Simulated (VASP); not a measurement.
WSe2:

```xyz
6
Lattice="3.2499 0.0000 0.0000 -1.6250 2.8145 0.0000 0.0000 0.0000 12.8261" Properties=species:S:1:pos:R:3 pbc="T T T"
W     1.6216    0.9401    9.6196
W     0.0034    1.8744    3.2065
Se    0.0028    1.8743   11.3200
Se    1.6218    0.9396    4.9069
Se    0.0031    1.8749    7.9192
Se    1.6222    0.9402    1.5062
```

Base run:

```yaml
Program: VASP 6.6.1
Functional: r2SCAN
Potentials_or_basis: VASP PAW PBE potentials, release 64 (W_sv, Se)
Cutoff: 550 eV
k_mesh: 3 × 3 × 1, shifted
Occupations: fermi-dirac, width 0.01 eV
Spin: no spin polarisation
```

Its results: band gap on the k mesh 1.81 eV (least direct gap 2.25 eV); pressure 3.4 GPa; largest force 0.308 eV/Å.

Question: The run is repeated on the same cell with these changes: functional from r2SCAN to LDA; potentials or basis from VASP PAW PBE potentials, release 64 (W_sv, Se) to VASP PAW LDA potentials, release 64 (W_sv, Se); cutoff from 550 eV to 500 eV. What comes out?

Answer: Band gap on the k mesh 1.61 eV (least direct gap 2.01 eV); pressure -2.3 GPa; largest force 0.375 eV/Å.

Caveats: spin-orbit coupling is left out, which moves the levels of the heavy elements; a shifted mesh leaves out Γ, where band edges can lie; the cell stands under pressure (at least some runs); the PAW data sets were made with another functional, which shifts forces and pressure a little (at least some runs).

A k mesh can miss the band edges.

Wall time of the runs with 6 atoms in the input: LDA single point, 2.6 min; r2SCAN single point, 15 min. They ran on one MPI rank of Intel Xeon 8259CL. Launch command: `mpirun -np 1 vasp_std > vasp.out`. Each time covers all that its run computed. The hosts were shared, so the times are rough.
